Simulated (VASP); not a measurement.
# ScGa5S (Immm) in VASP: relaxation of cell and atoms with PBE

Aim: the relaxation of cell and atoms of ScGa5S with PBE.

Program: VASP 6.6.1. These are calculated values, not measurements. Logs are shortened: lines on timing, memory, paths and dates and some standing lists are left out, and cuts for length are marked.

**1. The cell of the first run**

Symmetry: Immm, No. 71, orthorhombic system. The conventional cell has a = 5.799 Å, b = 7.088 Å, c = 7.607 Å, α = 90.00°, β = 90.00°, γ = 90.00°. Within 2.7 Å of Sc (site symmetry mmm) lie 2 Ga at 2.03 Å. Within 2.3 Å of Ga (site symmetry mm2) lie 1 Ga at 1.74 Å. Ga (site symmetry m2m) has 1 Sc at 2.03 Å and 2 Ga at 2.56 Å within 2.7 Å. Ga (site symmetry mmm) has 2 Ga at 1.74 Å within 2.3 Å. Within 4.4 Å of S (site symmetry mmm) lie 18 Ga at 3.27 to 4.31 Å and 2 Sc at 3.80 Å.

The cell was generated, and may not be a known phase.

**2. Relaxation of cell and atoms, PBE**

The input, INCAR:

```
SYSTEM = ScGa5S
  PREC = Accurate
  ENCUT = 600
  EDIFF = 1E-7
  ISMEAR = 0
  SIGMA = 0.2
  LREAL = .False.
  LASPH = .True.
  NELM = 100
  ALGO = Normal
  ISIF = 3
  LWAVE = .False.
  LCHARG = .False.
  GGA = PE
  IBRION = 2
  NSW = 36
  EDIFFG = -0.08
```

The input, KPOINTS:

```
regular mesh
0
Gamma
  4 4 4
  0 0 0
```

The input, POSCAR:

```
ScGa5S
1.0
   -2.8994898900      3.5440327200      3.8033022800
    2.8994898900     -3.5440327200      3.8033022800
    2.8994898900      3.5440327200     -3.8033022800
Sc Ga S
1 5 1
Direct
    0.0000000000      0.5000000000      0.5000000000
    0.7717217200      0.7717217200      0.0000000000
    0.2282782800      0.2282782800      0.0000000000
    0.2862297700      0.5000000000      0.7862297700
    0.7137702300      0.5000000000      0.2137702300
    0.0000000000      0.0000000000      0.0000000000
    0.5000000000      0.0000000000      0.5000000000
```

Potentials or basis: VASP PAW PBE potentials, release 64 (Sc_sv, Ga_d, S).

The run is started by

```console
$ cat potpaw_PBE.64/Sc_sv/POTCAR potpaw_PBE.64/Ga_d/POTCAR potpaw_PBE.64/S/POTCAR > POTCAR
$ mpirun -np 1 vasp_std > vasp.out
```

OUTCAR:

```text
SYSTEM = ScGa5S
   PREC = Accurate
   ENCUT = 600
   EDIFF = 1E-7
   ISMEAR = 0
   LREAL = .False.
   LASPH = .True.
   NELM = 100
   ISIF = 3
   GGA = PE
   IBRION = 2
   NSW = 36
   EDIFFG = -0.08

 ion  position               nearest neighbor table
   1  0.000  0.500  0.500-   4 2.03   5 2.03   6 2.90   6 2.90
   2  0.772  0.772  0.000-   6 1.74   5 2.56   4 2.56
   3  0.228  0.228  0.000-   6 1.74   5 2.56   4 2.56
   4  0.286  0.500  0.786-   1 2.03   2 2.56   3 2.56
   5  0.714  0.500  0.214-   1 2.03   2 2.56   3 2.56
   6  0.000  0.000  0.000-   2 1.74   3 1.74   1 2.90   1 2.90
   7  0.500  0.000  0.500-

  LATTYP: Found a body centered orthorhombic cell.
 ALAT       =     5.7989797800
 B/A-ratio  =     1.2222952500
 C/A-ratio  =     1.3117142754

  Lattice vectors:

 A1 = (  -2.8994898900,   3.5440327200,   3.8033022800)
 A2 = (   2.8994898900,  -3.5440327200,   3.8033022800)
 A3 = (   2.8994898900,   3.5440327200,  -3.8033022800)

Analysis of symmetry for initial positions (statically):
=====================================================================
 Subroutine PRICEL returns:
 Original cell was already a primitive cell.

 Routine SETGRP: Setting up the symmetry group for a
 body centered orthorhombic supercell.

 Subroutine GETGRP returns: Found  8 space group operations
 (whereof  8 operations were pure point group operations)
 out of a pool of  8 trial point group operations.

The static configuration has the point symmetry D_2h.

Analysis of symmetry for dynamics (positions and initial velocities):
=====================================================================
 Subroutine PRICEL returns:
 Original cell was already a primitive cell.

 Routine SETGRP: Setting up the symmetry group for a
 body centered orthorhombic supercell.

 Subroutine GETGRP returns: Found  8 space group operations
 (whereof  8 operations were pure point group operations)
 out of a pool of  8 trial point group operations.

The dynamic configuration has the point symmetry D_2h.

 Subroutine INISYM returns: Found  8 space group operations
 (whereof  8 operations are pure point group operations),
 and found     1 'primitive' translations

----------------------------------------------------------------------------------------

                                     Primitive cell

  volume of cell :     156.3292

  direct lattice vectors                    reciprocal lattice vectors
    -2.899489890  3.544032720  3.803302280     0.000000000  0.141082219  0.131464702
     2.899489890 -3.544032720  3.803302280     0.172444126  0.000000000  0.131464702
     2.899489890  3.544032720 -3.803302280     0.172444126  0.141082219  0.000000000

  length of vectors
     5.952505168  5.952505168  5.952505168     0.192839727  0.216840827  0.222802983

  position of ions in fractional coordinates (direct lattice)
     0.000000000  0.500000000  0.500000000
     0.771721720  0.771721720  0.000000000
     0.228278280  0.228278280  0.000000000
     0.286229770  0.500000000  0.786229770
     0.713770230  0.500000000  0.213770230
     0.000000000  0.000000000  0.000000000
     0.500000000  0.000000000  0.500000000

  ion indices of the primitive-cell ions
   primitive index   ion index
                 1           1
                 2           2
                 3           3
                 4           4
                 5           5
                 6           6
                 7           7

----------------------------------------------------------------------------------------

 KPOINTS: regular mesh

Automatic generation of k-mesh.
 Grid dimensions read from file:
 generate k-points for:    4    4    4

 Generating k-lattice:

  Cartesian coordinates                     Fractional coordinates (reciprocal lattice)
     0.000000000  0.035270555  0.032866175     0.250000000 -0.000000000  0.000000000
     0.043111032  0.000000000  0.032866175    -0.000000000  0.250000000  0.000000000
     0.043111032  0.035270555  0.000000000     0.000000000  0.000000000  0.250000000

  Length of vectors
     0.048209932  0.054210207  0.055700746

  Shift w.r.t. Gamma in fractional coordinates (k-lattice)
     0.000000000  0.000000000  0.000000000

 Subroutine IBZKPT returns following result:
 ===========================================

 Found     18 irreducible k-points:

 Following reciprocal coordinates:
            Coordinates               Weight
  0.000000  0.000000  0.000000      1.000000
  0.250000  0.000000  0.000000      4.000000
  0.500000  0.000000  0.000000      2.000000
  0.000000  0.250000 -0.000000      4.000000
  0.250000  0.250000  0.000000      8.000000
  0.500000  0.250000  0.000000      8.000000
[... 10 lines left out ...]
 -0.250000 -0.250000  0.250000      2.000000
  0.500000  0.500000  0.500000      1.000000
   k-points           NKPTS =     18   k-points in BZ     NKDIM =     18   number of bands    NBANDS=     49
   number of dos      NEDOS =    301   number of ions     NIONS =      7
   total plane-waves  NPLWV = 110592
   dimension x,y,z NGX =    48 NGY =   48 NGZ =   48
   dimension x,y,z NGXF=    96 NGYF=   96 NGZF=   96
   ions per type =               1   5   1
   NGX,Y,Z   is equivalent  to a cutoff of  13.41, 13.41, 13.41 a.u.
   NGXF,Y,Z  is equivalent  to a cutoff of  26.81, 26.81, 26.81 a.u.
 SYSTEM =  ScGa5S
   PREC   = accura    normal or accurate (medium, high low for compatibility)
   ISTART =      0    job   : 0-new  1-cont  2-samecut
   ICHARG =      2    charge: 1-file 2-atom 10-const
   ISPIN  =      1    spin polarized calculation?
   LNONCOLLINEAR =      F non collinear calculations
   LSORBIT =      F    spin-orbit coupling
   LASPH  =      T    aspherical Exc in radial PAW
   ENCUT  =  600.0 eV  44.10 Ry    6.64 a.u.  11.89 11.89 11.89*2*pi/ulx,y,z
   NELM   =    100;   NELMIN=  2; NELMDL= -5     # of ELM steps
   EDIFF  = 0.1E-06   stopping-criterion for ELM
   LREAL  =      F    real-space projection
   EDIFFG = -.8E-01   stopping-criterion for IOM
   NSW    =     36    number of steps for IOM
   IBRION =      2    ionic relax: 0-MD 1-quasi-New 2-CG
   NFREE  =      1    steps in history (QN), initial steepest desc. (CG)
   ISIF   =      3    stress and relaxation
   ISYM   =      2    0-nonsym 1-usesym 2-fastsym
   POTIM  = 0.5000    time-step for ionic-motion
   TEBEG  =    0.0;   TEEND  =   0.0 temperature during run
   PSTRESS=    0.0 pullay stress
   NELECT =      82.0000    total number of electrons
   NUPDOWN=      -1.0000    fix difference up-down
   EMIN   =  10.00;   EMAX   =-10.00  energy-range for DOS
   EFERMI =   0.00;   METHOD = LEGACY
   ISMEAR =     0;   SIGMA  =   0.20  broadening in eV -4-tet -1-fermi 0-gaus
   EFERMI_NEDOS =   21; number of points for ismear=-14 and -15
   IALGO  =     38    algorithm
   IMIX   =      4    mixing-type and parameters
     AMIX     =   0.40;   BMIX     =  1.00
     AMIX_MAG =   1.60;   BMIX_MAG =  1.00
  volume/ion in A,a.u.               =      22.33       150.71
  Fermi-wavevector in a.u.,A,eV,Ry     =   1.320280  2.494968 23.716852  1.743139
  Thomas-Fermi vector in A             =   2.450118
   LORBIT       =      0    0 simple, 1 ext, 2 COOP (PROOUT), +10 PAW based schemes
   GGA     = PE    functional components
   LHFCALC =     F    Hartree Fock is set to
   AEXX    =    0.0000 exact exchange contribution
   IVDW    =     0    specifies the selected vdW correction
   LEPSILON=     F    determine dielectric tensor
   LRPA    =     F    only Hartree local field effects (RPA)
 conjugate gradient relaxation of ions
 non-spin polarized calculation
 Gauss-broadening in eV      SIGMA  =   0.20
  energy-cutoff  :      600.00
  volume of cell :      156.33
 maximum number of plane-waves:      5245
   NGX = 23   NGY = 23   NGZ = 23

--------------------------------------- Ionic step        1  -------------------------------------------

 number of electron      82.0000012 magnetization

 Free energy of the ion-electron system (eV)
  ---------------------------------------------------
  ext. energy  EPLUGINS =         0.00000000
  ---------------------------------------------------
  free energy    TOTEN  =        -9.44999634 eV

  energy without entropy =       -9.35775320  energy(sigma->0) =       -9.40387477

------------------------ aborting loop because EDIFF is reached ----------------------------------------

  FORCE on cell =-STRESS in cart. coord.  units (eV):
  Direction    XX          YY          ZZ          XY          YZ          ZX
  --------------------------------------------------------------------------------------
  -------------------------------------------------------------------------------------
  Total       -5.7230356     33.5216437     69.6483775      0.0000000      0.0000000      0.0000000
  in kB      -58.6538972    343.5545713    713.8080305      0.0000000      0.0000000      0.0000000
  external PRESSURE =     332.9029015 kB  Pullay stress =       0.0000000 kB
[... 104 lines left out ...]
  FREE ENERGIE OF THE ION-ELECTRON SYSTEM (eV)
  ---------------------------------------------------
  free  energy   TOTEN  =       -17.0671888801 eV

  energy  without entropy=      -17.0124233795  energy(sigma->0) =      -17.03980613

[... ionic steps 4 to 12 ...]

--------------------------------------- Ionic step       13  -------------------------------------------

 number of electron      82.0000039 magnetization

------------------------ aborting loop because EDIFF is reached ----------------------------------------

  FORCE on cell =-STRESS in cart. coord.  units (eV):
  Direction    XX          YY          ZZ          XY          YZ          ZX
  --------------------------------------------------------------------------------------
  -------------------------------------------------------------------------------------
  Total        0.2628169      0.2136047     -0.4290084      0.0000000      0.0000000      0.0000000
  in kB        2.1480322      1.7458154     -3.5063343      0.0000000      0.0000000      0.0000000
  external PRESSURE =       0.1291711 kB  Pullay stress =       0.0000000 kB
[... 67 lines left out ...]
  energy  without entropy=      -22.3557528240  energy(sigma->0) =      -22.40725286

--------------------------------------- Ionic step       15  -------------------------------------------

 number of electron      82.0000053 magnetization

 Free energy of the ion-electron system (eV)
  ---------------------------------------------------
  ext. energy  EPLUGINS =         0.00000000
  ---------------------------------------------------
  free energy    TOTEN  =       -22.46415659 eV

  energy without entropy =      -22.36467816  energy(sigma->0) =      -22.41441738

 E-fermi :   2.1756     XC(G=0):  -8.7216

 val. band max:        2.1723383919   @ k =   0.5000   0.5000   0.2500
 cond. band min:       2.1837848732   @ k =   0.0000   0.0000   0.0000
 fundamental gap:      0.0114464813
 Fermi energy:         2.1756328307

 k-point     1 :       0.0000    0.0000    0.0000
  band No.  band energies     occupation
      1     -48.0030      2.00000
      2     -26.9134      2.00000
      3     -26.5220      2.00000
      4     -26.4952      2.00000
      5     -12.9924      2.00000
      6     -12.8527      2.00000
[... 959 lines left out ...]
  FREE ENERGIE OF THE ION-ELECTRON SYSTEM (eV)
  ---------------------------------------------------
  free  energy   TOTEN  =       -22.4641565922 eV

  energy  without entropy=      -22.3646781603  energy(sigma->0) =      -22.41441738

 reached required accuracy - stopping structural energy minimisation
```

It took 31 min on 1 thread of Intel Xeon 6975P-C (Granite Rapids), shared host; peak memory 0.42 GiB.

Results:

| Property | Result |
| --- | --- |
| Free energy | -22.4642 eV |
| Relaxed volume | 27.94 Å³/atom |
| Relaxed cell | a = 6.671 Å, b = 6.671 Å, c = 6.671 Å, α = 134.37°, β = 100.18°, γ = 97.13° |
| Space group after relaxing (to 0.1 Å) | Immm (No. 71) |
| Energy gained by relaxing | 1859.2 meV/atom |
| Ionic steps | 15 |
| Pressure after relaxing | 0.0 GPa |
| Largest force after relaxing | 0.063 eV/Å |
| Band gap on the k mesh | zero (bands 41 and 42 overlap by 0.49 eV) |

Forces in eV/Å, atoms in the order of the input:
```
Sc   0.000  0.000  0.000
Ga   0.000  0.000  0.063
Ga   0.000  0.000 -0.063
Ga   0.000 -0.032  0.000
Ga   0.000  0.032  0.000
Ga   0.000  0.000  0.000
S    0.000  0.000  0.000
```

Stress tensor (GPa, compression positive):
```
 0.23  0.00  0.00
 0.00  0.06  0.00
 0.00  0.00 -0.15
```

Step by step:
| step | energy change (eV) | largest force (eV/Å) | pressure (GPa) | volume (Å³) |
| --- | --- | --- | --- | --- |
| 1 | 0.0000 | 20.7200 | 33.29 | 156.33 |
| 2 | -5.8995 | 9.9259 | 6.94 | 273.59 |
| 3 | -7.6172 | 7.8058 | 5.17 | 258.56 |
| 4 | -8.6288 | 6.6483 | 4.13 | 247.82 |
| 5 | -11.1556 | 3.9189 | 3.25 | 200.15 |
| 6 | -11.1997 | 2.4667 | 5.72 | 182.19 |
| 7 | -11.2514 | 3.6196 | 3.83 | 193.34 |
| 8 | -11.2881 | 3.2590 | 4.39 | 188.84 |
| 9 | -12.7327 | 0.7448 | -1.69 | 209.46 |
| 10 | -12.7762 | 0.3103 | -2.57 | 215.72 |
| 11 | -12.7770 | 0.3883 | -2.42 | 214.47 |
| 12 | -12.9656 | 0.3089 | -1.12 | 203.26 |
| 13 | -13.0086 | 0.2195 | 0.01 | 196.03 |
| 14 | -13.0088 | 0.2119 | 0.09 | 195.55 |
| 15 | -13.0142 | 0.0630 | 0.05 | 195.57 |

Final structure:
```cif
data_structure
_symmetry_space_group_name_H-M 'P 1'
_symmetry_Int_Tables_number 1
_cell_length_a 6.6715
_cell_length_b 6.6715
_cell_length_c 6.6715
_cell_angle_alpha 134.367
_cell_angle_beta 100.178
_cell_angle_gamma 97.125
_cell_volume 195.57
loop_
_atom_site_label
_atom_site_type_symbol
_atom_site_fract_x
_atom_site_fract_y
_atom_site_fract_z
_atom_site_occupancy
Sc1 Sc 0.00000 0.50000 0.50000 1
Ga1 Ga 0.72808 0.72808 0.00000 1
Ga2 Ga 0.27192 0.27192 0.00000 1
Ga3 Ga 0.32168 0.50000 0.82168 1
Ga4 Ga 0.67832 0.50000 0.17832 1
Ga5 Ga 0.00000 0.00000 0.00000 1
S1 S 0.50000 0.00000 0.50000 1
```

Levels at points of the mesh, in eV from the Fermi level:
```csv
k point,band 37,band 38,band 39,band 40,band 41,band 42,band 43,band 44,band 45,band 46
"(0.00, 0.00, 0.00)",-1.79,-1.43,-0.73,-0.31,-0.30,0.01,0.06,0.13,0.53,1.81
"(0.50, 0.00, 0.00)",-1.79,-1.02,-0.64,-0.34,0.13,0.54,0.61,0.95,0.98,1.32
"(0.00, 0.50, 0.00)",-2.40,-1.84,-0.96,-0.68,0.16,0.27,0.31,1.11,1.70,1.87
"(0.50, 0.50, 0.00)",-1.81,-1.47,-1.21,-0.99,-0.56,-0.26,0.52,0.79,1.02,1.78
"(0.50, 0.50, 0.50)",-1.50,-0.62,0.05,0.11,0.16,0.36,0.37,0.74,1.23,1.29
```

Caveat: the volume moved by over 15 % at a fixed basis, so the end points are rough; the relaxation stopped at a loose force limit of 0.08 eV/Å, so its end isn't a converged minimum.
